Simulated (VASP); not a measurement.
# MoOs: single point with LDA

Crystal: MoOs.

```
Mo Os
1.0
     2.78176    0.00000    0.00000
    -1.39088    2.40907    0.00000
     0.00000    0.00000    4.50706
Mo Os
1 1
Cartesian
  1.5240 0.8746 2.0990
  -0.0008 1.6682 -0.0720
```

| Quantity | Value |
| --- | --- |
| Program | VASP 6.6.1 |
| Task | single point |
| Functional | LDA |
| Potentials or basis | VASP PAW LDA potentials, release 64 (Mo_sv, Os) |
| Cutoff | 520 eV |
| k mesh | 9 × 9 × 5 |
| Occupations | methfessel-paxton, width 0.05 eV |
| Spin | no spin polarisation |

The pressure is -14.2 GPa and the largest force is 0.654 eV/Å. The band gap on the k mesh is zero (bands 11 and 12 overlap by 2.42 eV).

Forces on the atoms (eV/Å):
```
Mo  -0.559 -0.004  0.338
Os   0.559  0.004 -0.338
```

Stress tensor (GPa, compression positive):
```
-14.85   1.49  -1.71
  1.49 -14.71  -0.26
 -1.71  -0.26 -12.99
```

Levels at points of the mesh, in eV from the Fermi level:
```csv
k point,band 9,band 10,band 11,band 12,band 13,band 14
"(0.00, 0.00, 0.00)",-1.65,-0.70,-0.55,-0.20,0.18,1.07
```

Run time: 110 s on 1 thread of Intel(R) Xeon(R) Platinum 8488C (Sapphire Rapids), with other jobs on the host, peak memory 0.23 GiB.

Caveat: the cell stands under tension; spin-orbit coupling is left out, which moves the levels of the heavy elements.
